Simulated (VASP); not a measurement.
# ZrB: single point with PBE

The system is ZrB.

```
CELL_PARAMETERS angstrom
0.00000 2.45632 2.45632
2.45632 0.00000 2.45632
2.45632 2.45632 0.00000
ATOMIC_POSITIONS crystal
Zr 0.50000 0.50000 0.50000
B 0.99491 0.99491 0.00509
```

```yaml
Program: VASP 6.6.1
Task: single point
Functional: PBE
Potentials_or_basis: VASP PAW PBE potentials, release 64 (Zr_sv, B)
Cutoff: 500 eV
k_mesh: 11 × 11 × 11
Occupations: fermi-dirac, width 0.1 eV
Spin: no spin polarisation
```

```yaml
Pressure: -0.6 GPa
Largest_force: 0.162 eV/Å
Band_gap_on_the_k_mesh: zero (an odd number of electrons rules out a gap without spin polarisation)
```

Forces on the atoms (eV/Å):
```
Zr   0.000  0.000 -0.162
B    0.000  0.000  0.162
```

Stress tensor (GPa, compression positive):
```
-0.60  0.00  0.00
 0.00 -0.60  0.00
 0.00  0.00 -0.50
```

Levels at points of the mesh, in eV from the Fermi level:
```
           k point  band 4  band 5  band 6  band 7  band 8  band 9  band 10  band 11  band 12  band 13
(0.00, 0.00, 0.00)  -25.36   -8.05    1.70    1.70    1.71    3.02     3.10     3.40     3.40     3.47
```

It took 37 s on 1 thread of Intel(R) Xeon(R) Processor (Emerald Rapids), on a shared host, peak memory 0.19 GiB.

Caveat: an odd number of electrons without spin polarisation forces a metal; a magnetic or distorted state may lie lower.
